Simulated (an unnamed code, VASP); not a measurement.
One calculation of Sn, two programs

Contents of INCAR:

```
PREC = Accurate
ENCUT = 520
EDIFF = 1E-6
ISMEAR = -1
SIGMA = 0.05
LREAL = F
LASPH = T
NELM = 60
ALGO = Normal
ISIF = 2
LWAVE = F
LCHARG = F
GGA = PE
NBANDS = 21
```

File KPOINTS:

```
Automatic mesh
0
Gamma
  15 15 15
```

The input POSCAR:

```
Sn
1.0
   -2.8962799473      2.8962799473      1.5799741750
    2.8962799473     -2.8962799473      1.5799741750
    2.8962799473      2.8962799473     -1.5799741750
Sn
2
Direct
    0.0000000000      0.0000000000      0.0000000000
    0.7500000000      0.2500000000      0.5000000000
```

Input for the unnamed code:

```yaml
crystal:
  lattice:
    - [-2.8962799473, 2.8962799473, 1.579974175]
    - [2.8962799473, -2.8962799473, 1.579974175]
    - [2.8962799473, 2.8962799473, -1.579974175]
  atoms:
    - { symbol: Sn, position: [0.0, 0.0, 0.0] }
    - { symbol: Sn, position: [0.75, 0.25, 0.5] }
kpoints:
  mp_grid: { grid: [15, 15, 15] }
scf:
  occupations: { method: fermi_dirac, width: 0.05 }
hamiltonian:
  xc: pbe
  pseudopotentials: { kind: all_electron, lapw: { basis_error: 0.0005 } }
output:
  forces: true
  stress: true
  eigenvalues: true
```

Change from the starting cell: volume scaled by 0.98.

Alike in both runs: task single point; functional PBE; k mesh 15 × 15 × 15; occupations fermi-dirac, width 0.05 eV; no spin polarisation.

|  | VASP | unnamed code |
| --- | --- | --- |
| version | VASP 6.6.1 | unnamed code |
| potentials or method | VASP PAW PBE potentials, release 64 (Sn_d), cutoff 520 eV | all-electron LAPW, scalar-relativistic |

VASP gave:

| Quantity | Value |
| --- | --- |
| pressure (GPa) | 3.9 |
| traceless stress, the component that is largest in VASP (GPa) | -0.70 |

Question: What did the unnamed code give for the same quantities?

Answer: Pressure (GPa): 3.9; traceless stress, the component that is largest in VASP (GPa): -0.71.

The unnamed code ran all-electron here, and VASP with PAW potentials.
